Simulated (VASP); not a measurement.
Set up this calculation in VASP 6.6.1, as the native input.

```
Task                   : relaxation of cell and atoms
Functional             : PBEsol
Potentials or basis    : VASP PAW PBE potentials, release 64 (Cs_sv, Br)
Cutoff                 : 500 eV
k mesh                 : 6 × 6 × 6
Occupations            : gaussian, width 0.01 eV
Spin                   : no spin polarisation
Dipole correction      : no
Further INCAR settings : ALGO = Normal; EDIFF = 1e-07; IBRION = 2; EDIFFG = -0.001; NSW = 80; ISIF = 3
```

The structure of CsBr lies in POSCAR:

```
CsBr
1.0
    4.2402079932      0.0000000000      0.0000000000
    0.0000000000      4.2402079932      0.0000000000
    0.0000000000      0.0000000000      4.2402079932
Cs Br
1 1
Direct
    0.0000000000      0.0000000000      0.0000000000
    0.5000000000      0.5000000000      0.5000000000
```

These files were run (other wordings do the same):

INCAR

```
SYSTEM = CsBr
PREC = Accurate ; ENCUT = 500
EDIFF = 1E-7 ; ISMEAR = 0
SIGMA = 0.01 ; LREAL = .FALSE.
LASPH = .TRUE. ; NELM = 120
ALGO = Normal ; ISIF = 3
LWAVE = .FALSE. ; LCHARG = .FALSE.
GGA = PS ; IBRION = 2
NSW = 80 ; EDIFFG = -0.001
GGA_COMPAT = .FALSE. ; NELMIN = 4
```

KPOINTS

```
regular mesh
0
G
  6 6 6
  0 0 0
```

Potentials or basis: VASP PAW PBE potentials, release 64 (Cs_sv, Br).

The run is started by

```sh
$ cat potpaw_PBE.64/Cs_sv/POTCAR potpaw_PBE.64/Br/POTCAR > POTCAR
$ mpirun -np 1 vasp_std > vasp.out
```

Results of the run:

The relaxed volume is 38.32 Å³/atom and the relaxed cell is a = 4.248 Å, b = 4.248 Å, c = 4.248 Å, α = 90.00°, β = 90.00°, γ = 90.00°. The space group after relaxing (to 0.1 Å) is Pm-3m (No. 221), the energy gained by relaxing is 0.1 meV/atom and the ionic steps are 4. The pressure after relaxing is 0.0 GPa. The band gap on the k mesh is 4.42 eV.

Caveat: the PAW data sets were made with another functional, which shifts forces and pressure a little; spin-orbit coupling is left out, which moves the levels of the heavy elements.

Wall time 39 s on 1 thread of AMD EPYC 7R13, on a shared host, peak memory 0.16 GiB.
